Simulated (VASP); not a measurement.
## HfO2: single point with PBE

HfO2:

```xyz
3
Lattice="0.0000 2.5946 2.5946 2.5946 0.0000 2.5946 2.5946 2.5946 0.0000" Properties=species:S:1:pos:R:3 pbc="T T T"
Hf    0.0000    0.0000    0.0000
O     1.2973    1.2973    1.2973
O     3.8920    3.8920    3.8920
```

```yaml
Program: VASP 6.6.1
Task: single point
Functional: PBE
Potentials_or_basis: VASP PAW PBE potentials, release 64 (Hf_pv, O)
Cutoff: 600 eV
k_mesh: 6 × 6 × 6
Occupations: gaussian, width 0.05 eV
Spin: no spin polarisation
Dipole_correction: no
Further_INCAR_settings: ALGO = Normal; EDIFF = 1e-06; NBANDS = 18
```

| Item | Value |
| --- | --- |
| Pressure | -15.1 GPa |
| Band gap on the k mesh | 3.61 eV |

Levels at points of the mesh, in eV from the valence-band top:
```
           k point  band 9  band 10  band 11  band 12  band 13  band 14
(0.00, 0.00, 0.00)   -0.57    -0.57    -0.57     3.70     3.70     5.28
(0.50, 0.00, 0.00)   -2.57    -1.75    -1.75     4.34     4.34     6.34
(0.50, 0.50, 0.00)   -1.42    -1.42     0.00     3.61     5.13     6.02
```

Run time: 24 s on 1 thread of Intel Xeon 8481C, with other jobs on the host, peak memory 0.17 GiB.

Caveat: the cell stands under tension; spin-orbit coupling is left out, which moves the levels of the heavy elements. A k mesh can miss the band edges.
